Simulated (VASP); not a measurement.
# MoSe3 (Pm-3m) in VASP: single point with PBE+U

Aim: the single point of MoSe3 with PBE+U.

All numbers are computed with VASP 6.6.1; they aren't measurements. Logs are shortened: lines on timing, memory, paths and dates and some standing lists are left out, and cuts for length are marked.

## Step 1: The cell of the first run

The structure is cubic, space group Pm-3m (No. 221). Conventional cell: a = 4.945 Å, b = 4.945 Å, c = 4.945 Å, α = 90.00°, β = 90.00°, γ = 90.00°. Mo (site symmetry m-3m) has 6 Se at 2.47 Å within 3.3 Å. Within 3.3 Å of Se (site symmetry 4/mmm) lie 2 Mo at 2.47 Å.

## Step 2: Single point, PBE+U

Contents of INCAR:

```
SYSTEM = MoSe3
ALGO = Normal
EDIFF = 1E-7
ENCUT = 520
GGA = PE
ISIF = 2
ISMEAR = 0
LASPH = .TRUE.
LCHARG = .FALSE.
LDAU = .TRUE.
LDAUJ = 0 0
LDAUL = 2 -1
LDAUPRINT = 1
LDAUTYPE = 2
LDAUU = 4.38 0
LMAXMIX = 4
LREAL = .FALSE.
LWAVE = .FALSE.
NBANDS = 24
NELM = 150
PREC = Accurate
SIGMA = 0.1
```

Contents of KPOINTS:

```
k-points
0
G
  10 10 10
  0 0 0
```

Contents of POSCAR:

```
MoSe3
1.0
    4.9450785655      0.0000000000      0.0000000000
    0.0000000000      4.9450785655      0.0000000000
    0.0000000000      0.0000000000      4.9450785655
Mo Se
1 3
Direct
    0.0000000000      0.0000000000      0.0000000000
    0.0000000000      0.0000000000      0.5000000000
    0.0000000000      0.5000000000      0.0000000000
    0.5000000000      0.0000000000      0.0000000000
```

Potentials or basis: VASP PAW PBE potentials, release 64 (Mo_sv, Se).

Run with:

```sh
> cat potpaw_PBE.64/Mo_sv/POTCAR potpaw_PBE.64/Se/POTCAR > POTCAR
> mpirun -np 1 vasp_std > vasp.out
```

OUTCAR:

```text
SYSTEM = MoSe3
   EDIFF = 1E-7
   ENCUT = 520
   GGA = PE
   ISIF = 2
   ISMEAR = 0
   LASPH = .TRUE.
   LREAL = .FALSE.
   NELM = 150
   PREC = Accurate

 ion  position               nearest neighbor table
   1  0.000  0.000  0.000-   2 2.47   3 2.47   4 2.47   2 2.47   3 2.47   4 2.47
   2  0.000  0.000  0.500-   1 2.47   1 2.47
   3  0.000  0.500  0.000-   1 2.47   1 2.47
   4  0.500  0.000  0.000-   1 2.47   1 2.47

  LATTYP: Found a simple cubic cell.
 ALAT       =     4.9450785655

  Lattice vectors:

 A1 = (   4.9450785655,   0.0000000000,   0.0000000000)
 A2 = (   0.0000000000,   4.9450785655,   0.0000000000)
 A3 = (   0.0000000000,   0.0000000000,   4.9450785655)

Analysis of symmetry for initial positions (statically):
=====================================================================
 Subroutine PRICEL returns:
 Original cell was already a primitive cell.

 Routine SETGRP: Setting up the symmetry group for a
 simple cubic supercell.

 Subroutine GETGRP returns: Found 48 space group operations
 (whereof 48 operations were pure point group operations)
 out of a pool of 48 trial point group operations.

The static configuration has the point symmetry O_h .

Analysis of symmetry for dynamics (positions and initial velocities):
=====================================================================
 Subroutine PRICEL returns:
 Original cell was already a primitive cell.

 Routine SETGRP: Setting up the symmetry group for a
 simple cubic supercell.

 Subroutine GETGRP returns: Found 48 space group operations
 (whereof 48 operations were pure point group operations)
 out of a pool of 48 trial point group operations.

The dynamic configuration has the point symmetry O_h .

 Subroutine INISYM returns: Found 48 space group operations
 (whereof 48 operations are pure point group operations),
 and found     1 'primitive' translations

----------------------------------------------------------------------------------------

                                     Primitive cell

  volume of cell :     120.9260

  direct lattice vectors                    reciprocal lattice vectors
     4.945078566  0.000000000  0.000000000     0.202221256  0.000000000  0.000000000
     0.000000000  4.945078566  0.000000000     0.000000000  0.202221256  0.000000000
     0.000000000  0.000000000  4.945078566     0.000000000  0.000000000  0.202221256

  length of vectors
     4.945078566  4.945078566  4.945078566     0.202221256  0.202221256  0.202221256

  position of ions in fractional coordinates (direct lattice)
     0.000000000  0.000000000  0.000000000
     0.000000000  0.000000000  0.500000000
     0.000000000  0.500000000  0.000000000
     0.500000000  0.000000000  0.000000000

  ion indices of the primitive-cell ions
   primitive index   ion index
                 1           1
                 2           2
                 3           3
                 4           4

----------------------------------------------------------------------------------------

 KPOINTS: k-points

Automatic generation of k-mesh.
 Grid dimensions read from file:
 generate k-points for:   10   10   10

 Generating k-lattice:

  Cartesian coordinates                     Fractional coordinates (reciprocal lattice)
     0.020222126  0.000000000  0.000000000     0.100000000  0.000000000  0.000000000
     0.000000000  0.020222126  0.000000000     0.000000000  0.100000000  0.000000000
     0.000000000  0.000000000  0.020222126     0.000000000  0.000000000  0.100000000

  Length of vectors
     0.020222126  0.020222126  0.020222126

  Shift w.r.t. Gamma in fractional coordinates (k-lattice)
     0.000000000  0.000000000  0.000000000

 Subroutine IBZKPT returns following result:
 ===========================================

 Found     56 irreducible k-points:

 Following reciprocal coordinates:
            Coordinates               Weight
  0.000000  0.000000  0.000000      1.000000
  0.100000  0.000000  0.000000      6.000000
  0.200000  0.000000  0.000000      6.000000
  0.300000  0.000000  0.000000      6.000000
  0.400000  0.000000  0.000000      6.000000
  0.500000  0.000000  0.000000      3.000000
[... 16 lines left out ...]
  0.200000  0.100000  0.100000     24.000000
  0.300000  0.100000  0.100000     24.000000
 [... further k-points ...]
   k-points           NKPTS =     56   k-points in BZ     NKDIM =     56   number of bands    NBANDS=     24
   number of dos      NEDOS =    301   number of ions     NIONS =      4
   total plane-waves  NPLWV =  64000
   dimension x,y,z NGX =    40 NGY =   40 NGZ =   40
   dimension x,y,z NGXF=    80 NGYF=   80 NGZF=   80
   ions per type =               1   3
   NGX,Y,Z   is equivalent  to a cutoff of  13.45, 13.45, 13.45 a.u.
   NGXF,Y,Z  is equivalent  to a cutoff of  26.89, 26.89, 26.89 a.u.
 SYSTEM =  MoSe3
   PREC   = accura    normal or accurate (medium, high low for compatibility)
   ISTART =      0    job   : 0-new  1-cont  2-samecut
   ICHARG =      2    charge: 1-file 2-atom 10-const
   ISPIN  =      1    spin polarized calculation?
   LNONCOLLINEAR =      F non collinear calculations
   LSORBIT =      F    spin-orbit coupling
   LASPH  =      T    aspherical Exc in radial PAW
   ENCUT  =  520.0 eV  38.22 Ry    6.18 a.u.   9.19  9.19  9.19*2*pi/ulx,y,z
   NELM   =    150;   NELMIN=  2; NELMDL= -5     # of ELM steps
   EDIFF  = 0.1E-06   stopping-criterion for ELM
   LREAL  =      F    real-space projection
   EDIFFG = 0.1E-05   stopping-criterion for IOM
   NSW    =      0    number of steps for IOM
   IBRION =     -1    ionic relax: 0-MD 1-quasi-New 2-CG
   NFREE  =      0    steps in history (QN), initial steepest desc. (CG)
   ISIF   =      2    stress and relaxation
   ISYM   =      2    0-nonsym 1-usesym 2-fastsym
   POTIM  = 0.5000    time-step for ionic-motion
   TEBEG  =    0.0;   TEEND  =   0.0 temperature during run
   PSTRESS=    0.0 pullay stress
   NELECT =      32.0000    total number of electrons
   NUPDOWN=      -1.0000    fix difference up-down
   EMIN   =  10.00;   EMAX   =-10.00  energy-range for DOS
   EFERMI =   0.00;   METHOD = LEGACY
   ISMEAR =     0;   SIGMA  =   0.10  broadening in eV -4-tet -1-fermi 0-gaus
   EFERMI_NEDOS =   21; number of points for ismear=-14 and -15
   IALGO  =     38    algorithm
   IMIX   =      4    mixing-type and parameters
     AMIX     =   0.40;   BMIX     =  1.00
     AMIX_MAG =   1.60;   BMIX_MAG =  1.00
  volume/ion in A,a.u.               =      30.23       204.01
  Fermi-wavevector in a.u.,A,eV,Ry     =   1.051038  1.986173 15.030087  1.104680
  Thomas-Fermi vector in A             =   2.186065
   LORBIT       =      0    0 simple, 1 ext, 2 COOP (PROOUT), +10 PAW based schemes
 LDA+U is selected, type is set to LDAUTYPE =  2
   angular momentum for each species LDAUL =     2   -1
   U (eV)           for each species LDAUU =   4.4  0.0
   J (eV)           for each species LDAUJ =   0.0  0.0
   GGA     = PE    functional components
   LHFCALC =     F    Hartree Fock is set to
   AEXX    =    0.0000 exact exchange contribution
   IVDW    =     0    specifies the selected vdW correction
   LEPSILON=     F    determine dielectric tensor
   LRPA    =     F    only Hartree local field effects (RPA)
 non-spin polarized calculation
 Gauss-broadening in eV      SIGMA  =   0.10
  energy-cutoff  :      520.00
  volume of cell :      120.93
 maximum number of plane-waves:      3282
 NGX is ok and might be reduce to    40
   NGX = 19   NGY = 19   NGZ = 19

atom =   1  type =  1  l = 2

 onsite density matrix

spin component  1

  0.3726 -0.0000  0.0000  0.0000  0.0000
 -0.0000  0.3726  0.0000  0.0000 -0.0000
  0.0000  0.0000  0.3845  0.0000 -0.0000
  0.0000  0.0000  0.0000  0.3726  0.0000
  0.0000 -0.0000 -0.0000  0.0000  0.3845

spin component  2

  0.3726 -0.0000  0.0000  0.0000  0.0000
 -0.0000  0.3726  0.0000  0.0000 -0.0000
  0.0000  0.0000  0.3845  0.0000 -0.0000
  0.0000  0.0000  0.0000  0.3726  0.0000
  0.0000 -0.0000 -0.0000  0.0000  0.3845

 occupancies and eigenvectors

  o =  0.3726  v =  0.0000  0.9725 -0.0000  0.2327 -0.0000  0.0000  0.0000  0.0000  0.0000  0.0000      0.0000  0.0000  0.0000  0.0000  0.0000  0.0000  0.0000  0.0000  0.0000  0.0000
  o =  0.3726  v =  0.0000  0.0000  0.0000  0.0000  0.0000  0.0000  0.9725 -0.0000  0.2327 -0.0000      0.0000  0.0000  0.0000  0.0000  0.0000  0.0000  0.0000  0.0000  0.0000  0.0000
  o =  0.3726  v =  0.0000 -0.2327  0.0000  0.9725 -0.0000  0.0000  0.0000  0.0000  0.0000  0.0000      0.0000  0.0000  0.0000  0.0000  0.0000  0.0000  0.0000  0.0000  0.0000  0.0000
  o =  0.3726  v =  0.0000  0.0000  0.0000  0.0000  0.0000  0.0000 -0.2327  0.0000  0.9725 -0.0000      0.0000  0.0000  0.0000  0.0000  0.0000  0.0000  0.0000  0.0000  0.0000  0.0000
  o =  0.3726  v =  1.0000  0.0000  0.0000  0.0000  0.0000  0.0000  0.0000  0.0000  0.0000  0.0000      0.0000  0.0000  0.0000  0.0000  0.0000  0.0000  0.0000  0.0000  0.0000  0.0000
  o =  0.3726  v =  0.0000  0.0000  0.0000  0.0000  0.0000  1.0000  0.0000  0.0000  0.0000  0.0000      0.0000  0.0000  0.0000  0.0000  0.0000  0.0000  0.0000  0.0000  0.0000  0.0000
  o =  0.3845  v =  0.0000  0.0000  0.0000  0.0000  0.0000  0.0000  0.0000  0.0384 -0.0000  0.9993      0.0000  0.0000  0.0000  0.0000  0.0000  0.0000  0.0000  0.0000  0.0000  0.0000
  o =  0.3845  v =  0.0000  0.0000  0.0384 -0.0000  0.9993  0.0000  0.0000  0.0000  0.0000  0.0000      0.0000  0.0000  0.0000  0.0000  0.0000  0.0000  0.0000  0.0000  0.0000  0.0000
  o =  0.3845  v =  0.0000  0.0000  0.0000  0.0000  0.0000  0.0000 -0.0000 -0.9993  0.0000  0.0384      0.0000  0.0000  0.0000  0.0000  0.0000  0.0000  0.0000  0.0000  0.0000  0.0000
  o =  0.3845  v =  0.0000 -0.0000 -0.9993  0.0000  0.0384  0.0000  0.0000  0.0000  0.0000  0.0000      0.0000  0.0000  0.0000  0.0000  0.0000  0.0000  0.0000  0.0000  0.0000  0.0000

 number of electron      32.0000000 magnetization

 Free energy of the ion-electron system (eV)
  ---------------------------------------------------
  ext. energy  EPLUGINS =         0.00000000
  ---------------------------------------------------
  free energy    TOTEN  =       -15.69519520 eV

  energy without entropy =      -15.67898329  energy(sigma->0) =      -15.68708924

 E-fermi :   2.3566     XC(G=0):  -8.3154

 val. band max:        2.2892864611   @ k =   0.5000   0.3000   0.2000
 cond. band min:       2.3819738493   @ k =   0.4000   0.3000   0.3000
 fundamental gap:      0.0926873881
 Fermi energy:         2.3566057712

 k-point     1 :       0.0000    0.0000    0.0000
  band No.  band energies     occupation
      1     -60.2436      2.00000
      2     -34.3155      2.00000
      3     -34.3155      2.00000
      4     -34.3155      2.00000
      5     -11.4787      2.00000
      6     -10.1641      2.00000
[... 637 lines left out ...]
     23       9.4620      0.00000
     24      10.1310      0.00000

 [... further k-points ...]
[... 5 lines left out ...]
  --------------------------------------------------------------------------------------
  -------------------------------------------------------------------------------------
  Total        0.7612610      0.7612610      0.7612610     -0.0000000     -0.0000000      0.0000000
  in kB       10.0861306     10.0861306     10.0861306     -0.0000000     -0.0000000      0.0000000
  external PRESSURE =      10.0861306 kB  Pullay stress =       0.0000000 kB

 VOLUME and BASIS-vectors are now :
 -----------------------------------------------------------------------------
  energy-cutoff  :      520.00
  volume of cell :      120.93
      direct lattice vectors                 reciprocal lattice vectors
     4.945078566  0.000000000  0.000000000     0.202221256  0.000000000  0.000000000
     0.000000000  4.945078566  0.000000000     0.000000000  0.202221256  0.000000000
     0.000000000  0.000000000  4.945078566     0.000000000  0.000000000  0.202221256

 POSITION                                       TOTAL-FORCE (eV/Angst)
 -----------------------------------------------------------------------------------
      0.00000      0.00000      0.00000         0.000000      0.000000      0.000000
      0.00000      0.00000      2.47254         0.000000      0.000000      0.000000
      0.00000      2.47254      0.00000         0.000000      0.000000      0.000000
      2.47254      0.00000      0.00000         0.000000      0.000000      0.000000
 -----------------------------------------------------------------------------------
    total drift:                               -0.000000     -0.000000     -0.000000

  FREE ENERGIE OF THE ION-ELECTRON SYSTEM (eV)
  ---------------------------------------------------
  free  energy   TOTEN  =       -15.6951951991 eV

  energy  without entropy=      -15.6789832860  energy(sigma->0) =      -15.68708924
```

Run time: 1.9 min. Hardware: 1 thread of Intel Xeon Platinum 8488C (Sapphire Rapids), shared host; peak memory 0.33 GiB.

Results:

```
Free energy            : -15.6952 eV
Pressure               : 1.0 GPa
Band gap on the k mesh : zero (bands 16 and 17 overlap by 1.28 eV)
```

Eigenvalues of the final occupation matrices:
| site | spin | trace | eigenvalues |
| --- | --- | --- | --- |
| site 1 d | 1 | 1.89 | 0.37 0.37 0.37 0.38 0.38 |
| site 1 d | 2 | 1.89 | 0.37 0.37 0.37 0.38 0.38 |

Caveat: U without spin polarisation on a metal has little footing.
